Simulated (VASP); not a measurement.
Input of a VASP 6.6.1 run:

The input INCAR:

```
PREC = Accurate
ENCUT = 600
EDIFF = 1E-6
ISMEAR = 0
SIGMA = 0.05
LREAL = F
LASPH = T
NELM = 120
ALGO = Normal
ISIF = 2
LWAVE = F
LCHARG = F
GGA = PS
NBANDS = 16
GGA_COMPAT = F
```

KPOINTS

```
Automatic mesh
0
Gamma
  16 16 16
```

The input POSCAR:

```
WC
1.0
    0.0000000000      2.1726454066      2.1726454066
    2.1726454066      0.0000000000      2.1726454066
    2.1726454066      2.1726454066      0.0000000000
W C
1 1
Direct
    0.0000000000      0.0000000000      0.0000000000
    0.5000000000      0.5000000000      0.5000000000
```

Potentials or basis: VASP PAW PBE potentials, release 64 (W_sv, C).

The run is started by

```console
$ cat potpaw_PBE.64/W_sv/POTCAR potpaw_PBE.64/C/POTCAR > POTCAR
$ mpirun -np 1 vasp_std > vasp.out
```

(1) Estimate the band gap on the k mesh.

(2) Predict the pressure.

Answers

(1) zero (bands 9 and 10 overlap by 3.25 eV).

(2) 1.0 GPa.

Caveat: the PAW data sets were made with another functional, which shifts forces and pressure a little; spin-orbit coupling is left out, which moves the levels of the heavy elements.

The PBEsol single point behind this (2 atoms in its input) took 98 s (wall time) on one MPI rank of Intel Xeon 8481C. The host was shared with other jobs, which can slow a run.
